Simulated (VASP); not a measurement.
Write the native input for VASP 6.6.1 that does the following.

| Property | Result |
| --- | --- |
| Task | single point |
| Functional | PBE |
| Dispersion | D3(BJ) |
| Potentials or basis | VASP PAW PBE potentials, release 64 (Sn_d, Se, Te) |
| Cutoff | 400 eV |
| k mesh | 12 × 12 × 1 |
| Occupations | gaussian, width 0.1 eV |
| Spin | no spin polarisation |
| Dipole correction | yes |
| Further INCAR settings | ALGO = Normal; EDIFF = 1e-06; NBANDS = 20; NELMDL = -8 |

The structure of SnTeSe lies in POSCAR:

```
SnTeSe
1.0
    3.7770000000      0.0000000000      0.0000000000
   -1.8885000000      3.2709779501      0.0000000000
    0.0000000000      0.0000000000     32.0000000000
Sn Se Te
1 1 1
Direct
    0.0000000000      0.0000000000      0.5031190974
    0.3333333333      0.6666666667      0.5529021037
    0.6666666667      0.3333333333      0.4440583537
```

One way to write it, as run:

INCAR

```
SYSTEM = SnTeSe
  PREC = Accurate
  ENCUT = 400
  EDIFF = 1E-6
  ISMEAR = 0
  SIGMA = 0.1
  LREAL = .FALSE.
  LASPH = .TRUE.
  NELM = 120
  ALGO = Normal
  ISIF = 2
  LWAVE = .FALSE.
  LCHARG = .FALSE.
  LDIPOL = .TRUE.
  IDIPOL = 3
  DIPOL = 0.5 0.5 0.500
  GGA = PE
  IVDW = 12
  NBANDS = 20
  GGA_COMPAT = .FALSE.
  NELMDL = -8
```

KPOINTS

```
regular mesh
0
G
  12 12 1
  0 0 0
```

Potentials or basis: VASP PAW PBE potentials, release 64 (Sn_d, Se, Te).

Command:

```sh
$ cat potpaw_PBE.64/Sn_d/POTCAR potpaw_PBE.64/Se/POTCAR potpaw_PBE.64/Te/POTCAR > POTCAR
$ mpirun -np 1 vasp_std > vasp.out
```

Results of the run:

| Property | Result |
| --- | --- |
| Largest force | 0.334 eV/Å |
| Band gap on the k mesh | zero (bands 13 and 14 overlap by 0.63 eV) |
| Dispersion energy per atom | -0.296 eV |

Caveat: spin-orbit coupling is left out, which moves the levels of the heavy elements.

Run time: 3.5 min on 1 thread of Intel Xeon 8481C, on a shared host, peak memory 0.5 GiB.
